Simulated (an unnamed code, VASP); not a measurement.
## Two plane-wave programs on NiO

```
Ni O
1.0
     0.00000    2.06217    2.06217
     2.06217    0.00000    2.06217
     2.06217    2.06217    0.00000
Ni O
1 1
Direct
  0.00000 0.00000 0.00000
  0.75000 0.75000 0.75000
```

Alike in both runs: functional HSE06; k mesh 6 × 6 × 6; occupations fermi-dirac, width 0.05 eV; collinear spin.

|  | VASP | unnamed code |
| --- | --- | --- |
| version | VASP 6.6.1 | unnamed code |
| potentials or method | VASP PAW PBE potentials, release 64 (Ni, O) | unnamed-code PAW |
| plane-wave cutoff (eV) | 520 | 420 |
| valence electrons in the cell | 16 | 24 |
| task | single point | band structure |

```tsv
	VASP	unnamed code	unnamed code less VASP
gap on the k mesh at the Fermi level (eV)	none	none	-
net moment per atom (μB)	1.00	1.00	-0.002
size of the moment on the site where the two differ most (μB)	1.62	1.61	-0.014
```

Site moments also hang on the region over which each program counts them. A gap of «none» marks a metal or a gap that the smearing closes. With one functional, cell and mesh, what is left measures potentials, basis and numerics. VASP's potentials hold 16 valence electrons a cell and the unnamed code's 24, so a difference there can come from the potentials and not from the codes.

The k mesh is coarse, so the values compare programs but aren't converged. Noted on the unnamed code's run: the magnetic or orbital state may not be the lowest.

Time and hardware:

- unnamed code: 74 s of wall time on 1 NVIDIA H100 GPU, with 2 threads of an AMD EPYC 7R13 (Zen 3).

Each run was timed once on a shared host, so it is rough. A time includes anything else that the run computed. The unnamed code was a development build.
